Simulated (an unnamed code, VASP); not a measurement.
# One calculation of Lu, two programs

```
CELL_PARAMETERS angstrom
3.48399 0.00000 0.00000
-1.74199 3.01722 0.00000
0.00000 0.00000 11.16393
ATOMIC_POSITIONS crystal
Lu 0.00000 0.00000 0.00000
Lu 0.00000 0.00000 0.50000
Lu 0.33333 0.66667 0.25000
Lu 0.66667 0.33333 0.75000
```

Alike in both runs: task single point; functional RPBE; k mesh 12 × 12 × 4; occupations fermi-dirac, width 0.1 eV; no spin polarisation.

```csv
,VASP,unnamed code
version,VASP 6.6.1,unnamed code
potentials or method,"VASP PAW PBE potentials, release 64 (Lu)","plane waves (420 eV) with PAW, scalar-relativistic"
plane-wave cutoff (eV),600,420
valence electrons in the cell,100,100
```

VASP gave:

| Property | Result |
| --- | --- |
| pressure (GPa) | 1.9 |

Problem. What did the unnamed code give for the same quantities?

Solution. Pressure (GPa): 1.7.

VASP's potentials were made for PBE, not for RPBE. With one functional, cell and mesh, what is left measures potentials, basis and numerics.

Neither program's run includes spin-orbit coupling.

Cost of the runs:

- unnamed code: 22 s of wall time on 2 threads of an Arm Neoverse V2, started by `dft run input.yaml --threads 2 --pin off --max-ram 5120MiB --backend cpu --events-out ev --progress --plain --runs-dir out`.

Each time is that of a single run on a host shared with other jobs, which can slow it. A run may also have computed things that aren't shown. The unnamed code was a development build. These times show the scale of the cost.
